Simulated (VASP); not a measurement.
# WSe2 in VASP: notebook

Runs on WSe2. Level: PBE+D3(BJ). Tasks: single point.

All numbers are computed with VASP 6.6.1; they aren't measurements. Logs are shortened: lines on timing, memory, paths and dates and some standing lists are left out, and cuts for length are marked.

### 1 The cell of the first run

The cell holds a slab with vacuum, 6 atoms: a = 3.285 Å, b = 3.285 Å, c = 24.239 Å, α = 90.00°, β = 90.00°, γ = 120.00°.

### 2 Single point, PBE+D3(BJ) (layers slid over each other)

INCAR reads:

```
PREC     = Accurate       # precision mode
ENCUT    = 520            # plane-wave cutoff, eV
EDIFF    = 1E-7           # SCF threshold, eV
ISMEAR   = 0              # smearing method
SIGMA    = 0.05           # smearing width, eV
LREAL    = False          # projectors in reciprocal space
LASPH    = True           # aspherical terms in the spheres
NELM     = 60             # most SCF steps
ALGO     = Normal         # electronic algorithm
ISIF     = 2              # what is computed and relaxed
LWAVE    = False          # write WAVECAR
LCHARG   = False          # write CHGCAR
LDIPOL   = True         
IDIPOL   = 3            
DIPOL    = 0.5 0.5 0.398
GGA      = PE             # functional
IVDW     = 12             # dispersion correction
NBANDS   = 35             # bands
```

KPOINTS reads:

```
regular mesh
0
Gamma
  9 9 1
```

POSCAR reads:

```
WSe2
1.0
    3.2854928007      0.0000000000      0.0000000000
   -1.6427464003      2.8453202293      0.0000000000
    0.0000000000      0.0000000000     24.2386464730
Se W
4 2
Direct
    0.3333333333      0.6666666667      0.1856539310
    0.3333333333      0.6666666667      0.3246601763
    0.3333333333      1.0000000000      0.4715330639
    0.3333333333      1.0000000000      0.6105393092
    0.6666666667      0.3333333333      0.2551570536
    0.6666666667      0.6666666667      0.5410361865
```

Potentials or basis: VASP PAW PBE potentials, release 64 (Se, W_sv).

Command:

```
> cat potpaw_PBE.64/Se/POTCAR potpaw_PBE.64/W_sv/POTCAR > POTCAR
> mpirun -np 1 vasp_std > vasp.out
```

OUTCAR:

```text
PREC = Accurate
   ENCUT = 520
   EDIFF = 1E-7
   ISMEAR = 0
   LREAL = False
   LASPH = True
   NELM = 60
   ISIF = 2
   GGA = PE
   IVDW = 12
 IVDW          = 12

 ion  position               nearest neighbor table
   1  0.333  0.667  0.186-   5 2.54   5 2.54   5 2.54
   2  0.333  0.667  0.325-   5 2.54   5 2.54   5 2.54
   3  0.333  0.000  0.472-   6 2.54   6 2.54   6 2.54
   4  0.333  0.000  0.611-   6 2.54   6 2.54   6 2.54
   5  0.667  0.333  0.255-   1 2.54   1 2.54   1 2.54   2 2.54   2 2.54   2 2.54
   6  0.667  0.667  0.541-   3 2.54   3 2.54   3 2.54   4 2.54   4 2.54   4 2.54

  LATTYP: Found a hexagonal cell.
 ALAT       =     3.2854928007
 C/A-ratio  =     7.3774766659

  Lattice vectors:

 A1 = (   3.2854928007,   0.0000000000,   0.0000000000)
 A2 = (  -1.6427464003,   2.8453202293,   0.0000000000)
 A3 = (   0.0000000000,   0.0000000000,  24.2386464730)

Analysis of symmetry for initial positions (statically):
=====================================================================
 Subroutine PRICEL returns:
 Original cell was already a primitive cell.

 Routine SETGRP: Setting up the symmetry group for a
 hexagonal supercell.

 Subroutine GETGRP returns: Found  2 space group operations
 (whereof  1 operations were pure point group operations)
 out of a pool of 24 trial point group operations.

The static configuration has the point symmetry C_1 .
 The point group associated with its full space group is C_2 .

Analysis of symmetry for dynamics (positions and initial velocities):
=====================================================================
 Subroutine PRICEL returns:
 Original cell was already a primitive cell.

 Routine SETGRP: Setting up the symmetry group for a
 hexagonal supercell.

 Subroutine GETGRP returns: Found  2 space group operations
 (whereof  1 operations were pure point group operations)
 out of a pool of 24 trial point group operations.

The dynamic configuration has the point symmetry C_1 .
 The point group associated with its full space group is C_2 .

 Subroutine INISYM returns: Found  2 space group operations
 (whereof  1 operations are pure point group operations),
 and found     1 'primitive' translations

----------------------------------------------------------------------------------------

                                     Primitive cell

  volume of cell :     226.5896

  direct lattice vectors                    reciprocal lattice vectors
     3.285492801  0.000000000  0.000000000     0.304368343  0.175727145  0.000000000
    -1.642746400  2.845320229  0.000000000     0.000000000  0.351454290  0.000000000
     0.000000000  0.000000000 24.238646473     0.000000000  0.000000000  0.041256429

  length of vectors
     3.285492801  3.285492801 24.238646473     0.351454290  0.351454290  0.041256429

  position of ions in fractional coordinates (direct lattice)
     0.333333333  0.666666667  0.185653931
     0.333333333  0.666666667  0.324660176
     0.333333333  0.000000000  0.471533064
     0.333333333  0.000000000  0.610539309
     0.666666667  0.333333333  0.255157054
     0.666666667  0.666666667  0.541036187

  ion indices of the primitive-cell ions
   primitive index   ion index
                 1           1
                 2           2
                 3           3
                 4           4
                 5           5
                 6           6

----------------------------------------------------------------------------------------

 KPOINTS: regular mesh

Automatic generation of k-mesh.
 Grid dimensions read from file:
 generate k-points for:    9    9    1

 Generating k-lattice:

  Cartesian coordinates                     Fractional coordinates (reciprocal lattice)
     0.033818705  0.019525238  0.000000000     0.111111111  0.000000000  0.000000000
     0.000000000  0.039050477  0.000000000     0.000000000  0.111111111  0.000000000
     0.000000000  0.000000000  0.041256429     0.000000000  0.000000000  1.000000000

  Length of vectors
     0.039050477  0.039050477  0.041256429

  Shift w.r.t. Gamma in fractional coordinates (k-lattice)
     0.000000000  0.000000000  0.000000000

 Subroutine IBZKPT returns following result:
 ===========================================

 Found     25 irreducible k-points:

 Following reciprocal coordinates:
            Coordinates               Weight
  0.000000  0.000000  0.000000      1.000000
  0.111111  0.000000  0.000000      2.000000
  0.000000  0.111111  0.000000      4.000000
  0.222222  0.000000  0.000000      2.000000
  0.000000  0.222222  0.000000      4.000000
  0.333333  0.000000  0.000000      2.000000
[... 16 lines left out ...]
 -0.222222 -0.444444  0.000000      4.000000
  0.444444  0.333333  0.000000      4.000000
   k-points           NKPTS =     25   k-points in BZ     NKDIM =     25   number of bands    NBANDS=     35
   number of dos      NEDOS =    301   number of ions     NIONS =      6
   total plane-waves  NPLWV = 103680
   dimension x,y,z NGX =    24 NGY =   24 NGZ =  180
   dimension x,y,z NGXF=    48 NGYF=   48 NGZF=  360
   ions per type =               4   2
   NGX,Y,Z   is equivalent  to a cutoff of  12.14, 12.14, 12.35 a.u.
   NGXF,Y,Z  is equivalent  to a cutoff of  24.29, 24.29, 24.69 a.u.
 SYSTEM =  unknown system
   PREC   = accura    normal or accurate (medium, high low for compatibility)
   ISTART =      0    job   : 0-new  1-cont  2-samecut
   ICHARG =      2    charge: 1-file 2-atom 10-const
   ISPIN  =      1    spin polarized calculation?
   LNONCOLLINEAR =      F non collinear calculations
   LSORBIT =      F    spin-orbit coupling
   LASPH  =      T    aspherical Exc in radial PAW
   ENCUT  =  520.0 eV  38.22 Ry    6.18 a.u.   6.11  6.11 45.07*2*pi/ulx,y,z
   NELM   =     60;   NELMIN=  2; NELMDL= -5     # of ELM steps
   EDIFF  = 0.1E-06   stopping-criterion for ELM
   LREAL  =      F    real-space projection
   EDIFFG = 0.1E-05   stopping-criterion for IOM
   NSW    =      0    number of steps for IOM
   IBRION =     -1    ionic relax: 0-MD 1-quasi-New 2-CG
   NFREE  =      0    steps in history (QN), initial steepest desc. (CG)
   ISIF   =      2    stress and relaxation
   ISYM   =      2    0-nonsym 1-usesym 2-fastsym
   POTIM  = 0.5000    time-step for ionic-motion
   TEBEG  =    0.0;   TEEND  =   0.0 temperature during run
   PSTRESS=    0.0 pullay stress
   NELECT =      52.0000    total number of electrons
   NUPDOWN=      -1.0000    fix difference up-down
   EMIN   =  10.00;   EMAX   =-10.00  energy-range for DOS
   EFERMI =   0.00;   METHOD = LEGACY
   ISMEAR =     0;   SIGMA  =   0.05  broadening in eV -4-tet -1-fermi 0-gaus
   EFERMI_NEDOS =   21; number of points for ismear=-14 and -15
   IALGO  =     38    algorithm
   IMIX   =      4    mixing-type and parameters
     AMIX     =   0.40;   BMIX     =  1.00
     AMIX_MAG =   1.60;   BMIX_MAG =  1.00
  volume/ion in A,a.u.               =      37.76       254.85
  Fermi-wavevector in a.u.,A,eV,Ry     =   1.002296  1.894065 13.668372  1.004597
  Thomas-Fermi vector in A             =   2.134774
   LORBIT       =      0    0 simple, 1 ext, 2 COOP (PROOUT), +10 PAW based schemes
   GGA     = PE    functional components
   LHFCALC =     F    Hartree Fock is set to
   AEXX    =    0.0000 exact exchange contribution
   IVDW    =    12    specifies the selected vdW correction
   LEPSILON=     F    determine dielectric tensor
   LRPA    =     F    only Hartree local field effects (RPA)
 non-spin polarized calculation
 Gauss-broadening in eV      SIGMA  =   0.05
  energy-cutoff  :      520.00
  volume of cell :      226.59
 maximum number of plane-waves:      6144
   NGX = 13   NGY = 13   NGZ = 91

 dipolmoment           0.000000      0.000000     -0.000001 electrons x Angstroem

 number of electron      51.9999989 magnetization

 dipolmoment           0.000000      0.000000      0.000001 electrons x Angstroem

 Free energy of the ion-electron system (eV)
  ---------------------------------------------------
  ext. energy  EPLUGINS =         0.00000000
  ---------------------------------------------------
  free energy    TOTEN  =       -43.19593597 eV

  energy without entropy =      -43.19593597  energy(sigma->0) =      -43.19593597

 E-fermi :   1.3207     XC(G=0):  -6.2656

 val. band max:        0.8748934107   @ k =   0.3333   0.3333   0.0000
 cond. band min:       2.4219460404   @ k =   0.2222   0.1111   0.0000
 fundamental gap:      1.5470526297
 Fermi energy:         1.3207402021

 k-point     1 :       0.0000    0.0000    0.0000
  band No.  band energies     occupation
      1     -73.1797      2.00000
      2     -73.1797      2.00000
      3     -37.4259      2.00000
      4     -37.4259      2.00000
      5     -37.2913      2.00000
      6     -37.2912      2.00000
[... 27 lines left out ...]
     34       4.0227      0.00000
     35       5.1868      0.00000

 k-point     2 :       0.1111    0.0000    0.0000
  band No.  band energies     occupation
      1     -73.1785      2.00000
      2     -73.1785      2.00000
      3     -37.4207      2.00000
      4     -37.4207      2.00000
      5     -37.3187      2.00000
      6     -37.3187      2.00000
[... 27 lines left out ...]
     34       4.1652      0.00000
     35       5.6055      0.00000

 k-point     3 :       0.0000    0.1111    0.0000
  band No.  band energies     occupation
      1     -73.1785      2.00000
      2     -73.1785      2.00000
      3     -37.4207      2.00000
      4     -37.4207      2.00000
      5     -37.3190      2.00000
      6     -37.3186      2.00000
[... 27 lines left out ...]
     34       4.1595      0.00000
     35       5.6077      0.00000
[... 723 lines left out ...]
 k-point    23 :      -0.2222   -0.4444    0.0000
  band No.  band energies     occupation
      1     -73.1686      2.00000
      2     -73.1686      2.00000
      3     -37.4896      2.00000
      4     -37.4893      2.00000
      5     -37.4011      2.00000
      6     -37.4009      2.00000
[... 27 lines left out ...]
     34       5.5835      0.00000
     35       6.2712      0.00000

 k-point    24 :       0.4444    0.3333    0.0000
  band No.  band energies     occupation
      1     -73.1686      2.00000
      2     -73.1686      2.00000
      3     -37.4896      2.00000
      4     -37.4892      2.00000
      5     -37.4013      2.00000
      6     -37.4009      2.00000
[... 27 lines left out ...]
     34       5.5942      0.00000
     35       6.2693      0.00000

 [... further k-points ...]

------------------------ aborting loop because EDIFF is reached ----------------------------------------

 vacuum level on the upper side and lower side of the slab       (xc-potential included)        -0.094        -0.095

 Edisp (eV)   -2.31179

 E8    (eV) :    -1.0626

  FORCE on cell =-STRESS in cart. coord.  units (eV):
  Direction    XX          YY          ZZ          XY          YZ          ZX
  --------------------------------------------------------------------------------------
  -------------------------------------------------------------------------------------
  Total      -0.01522     0.02745    -0.16251    -0.03695     0.15588    -0.09000
  in kB      -0.10758     0.19409    -1.14907    -0.26126     1.10223    -0.63637
  external pressure =       -0.35 kB  Pullay stress =        0.00 kB

 VOLUME and BASIS-vectors are now :
 -----------------------------------------------------------------------------
  energy-cutoff  :      520.00
  volume of cell :      226.59
      direct lattice vectors                 reciprocal lattice vectors
     3.285492801  0.000000000  0.000000000     0.304368343  0.175727145  0.000000000
    -1.642746400  2.845320229  0.000000000     0.000000000  0.351454290  0.000000000
     0.000000000  0.000000000 24.238646473     0.000000000  0.000000000  0.041256429

 POSITION                                       TOTAL-FORCE (eV/Angst)
 -----------------------------------------------------------------------------------
     -0.00000      1.89688      4.50000         0.000791      0.001095     -0.039113
     -0.00000      1.89688      7.86932         0.015671     -0.030526      0.087525
      1.09516      0.00000     11.42932        -0.018601      0.028835     -0.087525
      1.09516      0.00000     14.79865         0.001343      0.000138      0.039113
      1.64275      0.94844      6.18466         0.004948     -0.007651      0.029472
      1.09516      1.89688     13.11398        -0.004152      0.008110     -0.029472
 -----------------------------------------------------------------------------------
    total drift:                                0.000179      0.000103      0.000171

  FREE ENERGIE OF THE ION-ELECTRON SYSTEM (eV)
  ---------------------------------------------------
  free  energy   TOTEN  =       -45.5077285553 eV

  energy  without entropy=      -45.5077285553  energy(sigma->0) =      -45.50772856

 vacuum level on the upper side and lower side of the slab         5.853         5.853
```

Wall time 3.9 min (1 thread of AMD EPYC 7R13 (Zen 3), shared host); peak memory 0.39 GiB.

What came out:

| Property | Result |
| --- | --- |
| Free energy | -45.5077 eV |
| Largest force | 0.094 eV/Å |
| Band gap on the k mesh | 1.55 eV (least direct gap 1.65 eV) |
| Dispersion energy per atom | -0.385 eV |

Forces in eV/Å, atoms in the order of the input:
```
Se   0.001  0.001 -0.039
Se   0.016 -0.031  0.088
Se  -0.019  0.029 -0.088
Se   0.001  0.000  0.039
W    0.005 -0.008  0.029
W   -0.004  0.008 -0.029
```

Levels at points of the mesh, in eV from the valence-band top:
```
           k point  band 22  band 23  band 24  band 25  band 26  band 27  band 28  band 29  band 30  band 31
(0.00, 0.00, 0.00)    -1.19    -1.18    -1.18    -0.60    -0.12     2.96     2.96     2.98     2.99     3.11
```

Caveat: the cell differs from its parent crystal (layers slid over each other); spin-orbit coupling is left out, which moves the levels of the heavy elements.

(Continued in part 2 of 2.)
